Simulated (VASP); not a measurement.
# TePt2Se2 (R-3m) in VASP: single point with PBE

Aim: the single point of TePt2Se2 with PBE.

All numbers are computed with VASP 6.6.1; they aren't measurements. Logs are shortened: lines on timing, memory, paths and dates and some standing lists are left out, and cuts for length are marked.

**1. The cell of the first run**

The structure is trigonal, space group R-3m (No. 166). Conventional cell: a = 3.836 Å, b = 3.836 Å, c = 26.721 Å, α = 90.00°, β = 90.00°, γ = 120.00°. Pt (site symmetry 3m) has 3 Se at 2.69 Å and 3 Te at 2.81 Å within 3.5 Å. Se (site symmetry 3m) has 3 Pt at 2.69 Å and 3 Se at 3.27 Å within 3.5 Å. Te (site symmetry -3m) has 6 Pt at 2.81 Å and 6 Te at 3.84 Å and 6 Se at 3.94 Å within 4.0 Å.

**2. Single point, PBE**

Contents of INCAR:

```
SYSTEM = TePt2Se2
PREC = Accurate ; ENCUT = 500
EDIFF = 1E-6 ; ISMEAR = -1
SIGMA = 0.041 ; LREAL = .False.
LASPH = .True. ; NELM = 120
ALGO = Normal ; ISIF = 2
LWAVE = .False. ; LCHARG = .False.
GGA = PE ; NBANDS = 27
GGA_COMPAT = .False.
```

Contents of KPOINTS:

```
Automatic mesh
0
Gamma
  10 10 10
  0 0 0
```

Contents of POSCAR:

```
TePt2Se2
1.0
    3.8361800000      0.0000000000      0.0000000000
   -1.9180900000      3.3222340000      0.0000000000
   -1.9180900000      1.1074110000      8.9070630000
Pt Se Te
2 2 1
Direct
    0.3980600000      0.6019400000      0.1941800000
    0.6019400000      0.3980600000      0.8058200000
    0.2116000000      0.7884000000      0.6348000000
    0.7884000000      0.2116000000      0.3652000000
    0.0000000000      0.0000000000      0.0000000000
```

Potentials or basis: VASP PAW PBE potentials, release 64 (Pt, Se, Te).

On the command line:

```sh
$ cat potpaw_PBE.64/Pt/POTCAR potpaw_PBE.64/Se/POTCAR potpaw_PBE.64/Te/POTCAR > POTCAR
$ mpirun -np 1 vasp_std > vasp.out
```

OUTCAR:

```text
SYSTEM = TePt2Se2
   PREC = Accurate
   ENCUT = 500
   EDIFF = 1E-6
   ISMEAR = -1
   LREAL = .False.
   LASPH = .True.
   NELM = 120
   ISIF = 2
   GGA = PE

 ion  position               nearest neighbor table
   1  0.398  0.602  0.194-   4 2.69   4 2.69   4 2.69   5 2.81   5 2.81   5 2.81
   2  0.602  0.398  0.806-   3 2.69   3 2.69   3 2.69   5 2.81   5 2.81   5 2.81
   3  0.212  0.788  0.635-   2 2.69   2 2.69   2 2.69
   4  0.788  0.212  0.365-   1 2.69   1 2.69   1 2.69
   5  0.000  0.000  0.000-   2 2.81   1 2.81   2 2.81   1 2.81   2 2.81   1 2.81

  LATTYP: Found a trigonal (rhomboedric) cell.
 ALAT       =     9.1783011613
 COS(alpha) =     0.9126537433

  Lattice vectors:

 A1 = (   0.0000000000,  -2.2148230000,   8.9070630000)
 A2 = (   1.9180900000,   1.1074110000,   8.9070630000)
 A3 = (  -1.9180900000,   1.1074110000,   8.9070630000)

Analysis of symmetry for initial positions (statically):
=====================================================================
 Subroutine PRICEL returns:
 Original cell was already a primitive cell.

 Routine SETGRP: Setting up the symmetry group for a
 trigonal (rhombohedral) supercell.

 Subroutine GETGRP returns: Found 12 space group operations
 (whereof 12 operations were pure point group operations)
 out of a pool of 12 trial point group operations.

The static configuration has the point symmetry D_3d.

Analysis of symmetry for dynamics (positions and initial velocities):
=====================================================================
 Subroutine PRICEL returns:
 Original cell was already a primitive cell.

 Routine SETGRP: Setting up the symmetry group for a
 trigonal (rhombohedral) supercell.

 Subroutine GETGRP returns: Found 12 space group operations
 (whereof 12 operations were pure point group operations)
 out of a pool of 12 trial point group operations.

The dynamic configuration has the point symmetry D_3d.

 Subroutine INISYM returns: Found 12 space group operations
 (whereof 12 operations are pure point group operations),
 and found     1 'primitive' translations

----------------------------------------------------------------------------------------

                                     Primitive cell

  volume of cell :     113.5177

  direct lattice vectors                    reciprocal lattice vectors
     3.836180000  0.000000000  0.000000000     0.260675985  0.150501139  0.037423490
    -1.918090000  3.322234000  0.000000000     0.000000000  0.301002277 -0.037423473
    -1.918090000  1.107411000  8.907063000     0.000000000  0.000000000  0.112270453

  length of vectors
     3.836180000  3.836184041  9.178300478     0.303320094  0.303319777  0.112270453

  position of ions in fractional coordinates (direct lattice)
     0.398060000  0.601940000  0.194180000
     0.601940000  0.398060000  0.805820000
     0.211600000  0.788400000  0.634800000
     0.788400000  0.211600000  0.365200000
     0.000000000  0.000000000  0.000000000

  ion indices of the primitive-cell ions
   primitive index   ion index
                 1           1
                 2           2
                 3           3
                 4           4
                 5           5

----------------------------------------------------------------------------------------

 KPOINTS: Automatic mesh

Automatic generation of k-mesh.
 Grid dimensions read from file:
 generate k-points for:   10   10   10

 Generating k-lattice:

  Cartesian coordinates                     Fractional coordinates (reciprocal lattice)
     0.026067598  0.015050114  0.003742349     0.100000000 -0.000000000  0.000000000
     0.000000000  0.030100228 -0.003742347     0.000000000  0.100000000  0.000000000
     0.000000000  0.000000000  0.011227045     0.000000000  0.000000000  0.100000000

  Length of vectors
     0.030332009  0.030331978  0.011227045

  Shift w.r.t. Gamma in fractional coordinates (k-lattice)
     0.000000000  0.000000000  0.000000000

 Subroutine IBZKPT returns following result:
 ===========================================

 Found    116 irreducible k-points:

 Following reciprocal coordinates:
            Coordinates               Weight
  0.000000  0.000000  0.000000      1.000000
  0.100000 -0.000000 -0.000000      6.000000
  0.200000 -0.000000 -0.000000      6.000000
  0.300000 -0.000000 -0.000000      6.000000
  0.400000 -0.000000  0.000000      6.000000
  0.500000  0.000000 -0.000000      3.000000
[... 16 lines left out ...]
  0.300000  0.300000 -0.000000      6.000000
  0.400000  0.300000 -0.000000     12.000000
 [... further k-points ...]
   k-points           NKPTS =    116   k-points in BZ     NKDIM =    116   number of bands    NBANDS=     27
   number of dos      NEDOS =    301   number of ions     NIONS =      5
   total plane-waves  NPLWV =  54880
   dimension x,y,z NGX =    28 NGY =   28 NGZ =   70
   dimension x,y,z NGXF=    56 NGYF=   56 NGZF=  140
   ions per type =               2   2   1
   NGX,Y,Z   is equivalent  to a cutoff of  12.13, 12.13, 12.68 a.u.
   NGXF,Y,Z  is equivalent  to a cutoff of  24.27, 24.27, 25.36 a.u.
 SYSTEM =  TePt2Se2
   PREC   = accura    normal or accurate (medium, high low for compatibility)
   ISTART =      0    job   : 0-new  1-cont  2-samecut
   ICHARG =      2    charge: 1-file 2-atom 10-const
   ISPIN  =      1    spin polarized calculation?
   LNONCOLLINEAR =      F non collinear calculations
   LSORBIT =      F    spin-orbit coupling
   LASPH  =      T    aspherical Exc in radial PAW
   ENCUT  =  500.0 eV  36.75 Ry    6.06 a.u.   6.99  6.99 16.73*2*pi/ulx,y,z
   NELM   =    120;   NELMIN=  2; NELMDL= -5     # of ELM steps
   EDIFF  = 0.1E-05   stopping-criterion for ELM
   LREAL  =      F    real-space projection
   EDIFFG = 0.1E-04   stopping-criterion for IOM
   NSW    =      0    number of steps for IOM
   IBRION =     -1    ionic relax: 0-MD 1-quasi-New 2-CG
   NFREE  =      0    steps in history (QN), initial steepest desc. (CG)
   ISIF   =      2    stress and relaxation
   ISYM   =      2    0-nonsym 1-usesym 2-fastsym
   POTIM  = 0.5000    time-step for ionic-motion
   TEBEG  =    0.0;   TEEND  =   0.0 temperature during run
   PSTRESS=    0.0 pullay stress
   NELECT =      38.0000    total number of electrons
   NUPDOWN=      -1.0000    fix difference up-down
   EMIN   =  10.00;   EMAX   =-10.00  energy-range for DOS
   EFERMI =   0.00;   METHOD = LEGACY
   ISMEAR =    -1;   SIGMA  =   0.04  broadening in eV -4-tet -1-fermi 0-gaus
   EFERMI_NEDOS =   21; number of points for ismear=-14 and -15
   IALGO  =     38    algorithm
   IMIX   =      4    mixing-type and parameters
     AMIX     =   0.40;   BMIX     =  1.00
     AMIX_MAG =   1.60;   BMIX_MAG =  1.00
  volume/ion in A,a.u.               =      22.70       153.21
  Fermi-wavevector in a.u.,A,eV,Ry     =   1.136706  2.148063 17.580093  1.292100
  Thomas-Fermi vector in A             =   2.273411
   LORBIT       =      0    0 simple, 1 ext, 2 COOP (PROOUT), +10 PAW based schemes
   GGA     = PE    functional components
   LHFCALC =     F    Hartree Fock is set to
   AEXX    =    0.0000 exact exchange contribution
   IVDW    =     0    specifies the selected vdW correction
   LEPSILON=     F    determine dielectric tensor
   LRPA    =     F    only Hartree local field effects (RPA)
 non-spin polarized calculation
  energy-cutoff  :      500.00
  volume of cell :      113.52
 maximum number of plane-waves:      2904
   NGX = 13   NGY = 13   NGZ = 33

 number of electron      38.0000000 magnetization

 Free energy of the ion-electron system (eV)
  ---------------------------------------------------
  ext. energy  EPLUGINS =         0.00000000
  ---------------------------------------------------
  free energy    TOTEN  =       -22.93130617 eV

  energy without entropy =      -22.91368941  energy(sigma->0) =      -22.92249779

 E-fermi :   6.0964     XC(G=0): -10.5067

 val. band max:        6.0899496704   @ k =   0.2000  -0.0000   0.4000
 cond. band min:       6.1006364820   @ k =  -0.4000   0.0000   0.1000
 fundamental gap:      0.0106868116
 Fermi energy:         6.0964348135

 k-point     1 :       0.0000    0.0000    0.0000
  band No.  band energies     occupation
      1      -7.8487      2.00000
      2      -6.7118      2.00000
      3      -6.3432      2.00000
      4       0.3764      2.00000
      5       1.3497      2.00000
      6       1.7687      2.00000
[... 19 lines left out ...]
     26      12.8056      0.00000
     27      12.8056      0.00000

 k-point     2 :       0.1000   -0.0000   -0.0000
  band No.  band energies     occupation
      1      -7.7646      2.00000
      2      -6.6793      2.00000
      3      -6.2734      2.00000
      4       0.3718      2.00000
      5       1.2372      2.00000
      6       1.7823      2.00000
[... 19 lines left out ...]
     26      12.2476      0.00000
     27      13.3200      0.00000

 k-point     3 :       0.2000   -0.0000   -0.0000
  band No.  band energies     occupation
      1      -7.5313      2.00000
      2      -6.5934      2.00000
      3      -6.0795      2.00000
      4       0.3649      2.00000
      5       1.0547      2.00000
      6       1.7970      2.00000
[... 19 lines left out ...]
     26      13.0103      0.00000
     27      13.5299      0.00000

 k-point     4 :       0.3000   -0.0000   -0.0000
  band No.  band energies     occupation
      1      -7.2091      2.00000
      2      -6.4919      2.00000
      3      -5.8053      2.00000
      4       0.3492      2.00000
      5       0.8383      2.00000
      6       1.4606      2.00000
[... 19 lines left out ...]
     26      12.7972      0.00000
     27      13.4478      0.00000
[... 516 lines left out ...]
      4       0.4149      2.00000
      5       1.1166      2.00000
      6       1.8235      2.00000
[... 19 lines left out ...]
     26      13.0199      0.00000
     27      13.2766      0.00000

 k-point    23 :       0.3000    0.3000   -0.0000
  band No.  band energies     occupation
      1      -6.5986      2.00000
      2      -6.4498      2.00000
      3      -5.2714      2.00000
      4       0.2346      2.00000
      5       0.8164      2.00000
      6       1.3890      2.00000
[... 19 lines left out ...]
     26      13.5371      0.00000
     27      13.9306      0.00000

 k-point    24 :       0.4000    0.3000   -0.0000
  band No.  band energies     occupation
      1      -6.5978      2.00000
      2      -6.4505      2.00000
      3      -5.2715      2.00000
      4       0.2708      2.00000
      5       0.7181      2.00000
      6       1.3984      2.00000
[... 19 lines left out ...]
     26      13.4712      0.00000
     27      13.7532      0.00000

 [... further k-points ...]

------------------------ aborting loop because EDIFF is reached ----------------------------------------

  FORCE on cell =-STRESS in cart. coord.  units (eV):
  Direction    XX          YY          ZZ          XY          YZ          ZX
  --------------------------------------------------------------------------------------
  -------------------------------------------------------------------------------------
  Total       -4.2130543     -4.2130661     -7.1023339      0.0000000      0.0000003     -0.0000000
  in kB      -59.4626029    -59.4627700   -100.2415907      0.0000000      0.0000038     -0.0000000
  external PRESSURE =     -73.0556545 kB  Pullay stress =       0.0000000 kB

 VOLUME and BASIS-vectors are now :
 -----------------------------------------------------------------------------
  energy-cutoff  :      500.00
  volume of cell :      113.52
      direct lattice vectors                 reciprocal lattice vectors
     3.836180000  0.000000000  0.000000000     0.260675985  0.150501139  0.037423490
    -1.918090000  3.322234000  0.000000000     0.000000000  0.301002277 -0.037423473
    -1.918090000  1.107411000  8.907063000     0.000000000  0.000000000  0.112270453

 POSITION                                       TOTAL-FORCE (eV/Angst)
 -----------------------------------------------------------------------------------
      0.00000      2.21482      1.72957        -0.000000     -0.000000      1.156194
      0.00000      2.21482      7.17749         0.000000      0.000000     -1.156194
     -1.91809      3.32223      5.65420        -0.000000     -0.000000      1.195089
      1.91809      1.10741      3.25286         0.000000      0.000000     -1.195089
      0.00000      0.00000      0.00000         0.000000      0.000000     -0.000000
 -----------------------------------------------------------------------------------
    total drift:                               -0.000000     -0.000000      0.000000

  FREE ENERGIE OF THE ION-ELECTRON SYSTEM (eV)
  ---------------------------------------------------
  free  energy   TOTEN  =       -22.9313061661 eV

  energy  without entropy=      -22.9136894091  energy(sigma->0) =      -22.92249779
```

Wall time 14 min (1 thread of Oxide Virtual Turin-like, shared host); peak memory 0.43 GiB.

What came out:

- Free energy: -22.9313 eV
- Pressure: -7.3 GPa
- Largest force: 1.195 eV/Å
- Band gap on the k mesh: zero (bands 19 and 20 overlap by 1.45 eV)

Forces on the atoms (eV/Å):
```
Pt   0.000  0.000  1.156
Pt   0.000  0.000 -1.156
Se   0.000  0.000  1.195
Se   0.000  0.000 -1.195
Te   0.000  0.000  0.000
```

Stress tensor (GPa, compression positive):
```
 -5.95   0.00   0.00
  0.00  -5.95   0.00
  0.00   0.00 -10.02
```

Caveat: the cell stands under tension; spin-orbit coupling is left out, which moves the levels of the heavy elements; forces of over 1 eV/Å act on the atoms, so gaps and moduli don't describe the material at rest.
